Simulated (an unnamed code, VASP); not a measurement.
# One calculation of N, two programs

```xyz
2
Lattice="10.0000 0.0000 0.0000 0.0000 10.5000 0.0000 0.0000 0.0000 11.0000" Properties=species:S:1:pos:R:3 pbc="T T T"
N     5.0000    5.2500    4.9501
N     5.0000    5.2500    6.0499
```

Alike in both runs: functional PBEsol; k mesh 1 × 1 × 1; occupations gaussian, width 0.01 eV; no spin polarisation.

The unnamed code relaxed the structure, and its values are those at the end. VASP's run is a single point on that final structure, the one shown.

|  | VASP | unnamed code |
| --- | --- | --- |
| version | VASP 6.6.1 | unnamed code |
| potentials or method | VASP PAW PBE potentials, release 64 (N_h) | scalar-relativistic, plane waves, PAW |
| plane-wave cutoff (eV) | 1000 | 420 |
| valence electrons in the cell | 10 | 10 |

```csv
,VASP,unnamed code,unnamed code less VASP
gap on the k mesh at the Fermi level (eV),8.24,8.24,-0.008
rms of the force components (eV/Å),0.132,0.002,-0.1304
```

VASP's potentials were made for PBE, not for PBEsol, and the unnamed code warns of the same on its side. One of these differences is far larger than is usual between the two programs; its cause wasn't traced. The unnamed code's warnings: stress scf threshold loose, xc potential rough in thin density.

Run times:

- unnamed code: 6.5 s of wall time on 3 threads of an Intel Xeon at 2.3 GHz, started by `dft run input.yaml --threads 3 --pin off --max-ram 6144MiB --backend cpu --events-out ev --progress --plain --runs-dir out`.

Each time is that of a single run on a host shared with other jobs, which can slow it. The unnamed code's time covers its whole relaxation, of 2 steps. The unnamed code was a development build. These times show the scale of the cost.
